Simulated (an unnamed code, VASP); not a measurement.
## One calculation of MgI2, two programs

```
CELL_PARAMETERS angstrom
4.20720 0.00000 0.00000
-2.10360 3.64354 0.00000
0.00000 0.00000 7.91562
ATOMIC_POSITIONS crystal
Mg 0.00000 0.00000 0.00000
I 0.33333 0.66667 0.78587
I 0.66667 0.33333 0.21413
```

Change from the starting cell: engineering shear strain xz +0.0000, normal strain along z +0.0133.

Alike in both runs: task relaxation of the atoms; functional PBE; k mesh 6 × 6 × 4; occupations gaussian, width 0.05 eV; no spin polarisation.

|  | VASP | unnamed code |
| --- | --- | --- |
| version | VASP 6.6.1 | unnamed code |
| potentials or method | VASP PAW PBE potentials, release 64 (Mg, I) | scalar-relativistic, plane waves, PAW |
| plane-wave cutoff (eV) | 520 | 520 |
| valence electrons in the cell | 16 | 44 |

The unnamed code gave:

```
gap on the k mesh at the Fermi level, each at its own relaxed structure (eV) : 3.63
```

**Question.** Which values does VASP return?

**Answer.** gap on the k mesh at the Fermi level, each at its own relaxed structure (eV): 3.61.

VASP's potentials hold 16 valence electrons a cell and the unnamed code's 44, so a difference there can come from the potentials and not from the codes. The unnamed code's warnings: stress scf threshold loose.

Spin-orbit coupling is off throughout.

Run times:

- unnamed code: 5.7 s of wall time on 1 thread of an AMD EPYC 9R45 (Zen 5), started by `dft run input.yaml --threads 1 --pin off --max-ram 2048MiB --backend cpu --events-out ev --progress --plain --runs-dir out`.

Each time is that of a single run on a host shared with other jobs, which can slow it. The unnamed code's time covers its whole relaxation, of 4 steps. The unnamed code was a development build.
